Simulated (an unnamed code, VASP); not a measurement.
## GaN in VASP and in the unnamed code

```
Ga N
1.0
     3.37127    0.00000    0.00000
    -1.68564    2.91961    0.00000
     0.00000    0.00000    5.04016
Ga N
2 2
Direct
  0.33333 0.66667 0.99297
  0.66667 0.33333 0.49297
  0.33333 0.66667 0.38203
  0.66667 0.33333 0.88203
```

Change from the starting cell: epitaxial_xy strain +5.9%.

Alike in both runs: task single point; functional r2SCAN; k mesh 12 × 12 × 6; no spin polarisation.

```csv
,VASP,unnamed code
version,VASP 6.6.1,unnamed code
potentials or method,"VASP PAW PBE potentials, release 64 (Ga_d, N)","plane waves, PAW"
plane-wave cutoff (eV),520,500
occupations,"gaussian, width 0.01 eV",fixed
valence electrons in the cell,36,36
```

```tsv
	VASP	unnamed code	unnamed code less VASP
gap on the k mesh at the Fermi level (eV)	1.55	1.56	+0.005
pressure (GPa)	-13.1	-13.9	-0.77
traceless stress, the component that is largest in VASP (GPa)	14.04	13.88	-0.153
rms of the force components (eV/Å)	0.009	0.000	-0.0094
```

VASP's potentials were made for PBE, not for r2SCAN. Atom by atom the forces differ by 0.010 eV/Å (rms over components).

How long it took:

|  | VASP | unnamed code |
| --- | --- | --- |
| wall time | not given | 6.5 s |
| run on | 1 core | 4 threads |
| processor | Intel Xeon 8259CL | Arm Neoverse V1 |
| launch command | `mpirun -np 1 vasp_std > vasp.out` | `dft run input.yaml --threads 4 --pin off --max-ram 5529MiB --backend cpu --events-out ev --progress --plain --runs-dir out` |

Each time is that of a single run on a shared host, so it is rough. A time includes anything else that the run computed. The unnamed code was a development build. These times show the scale of the cost.
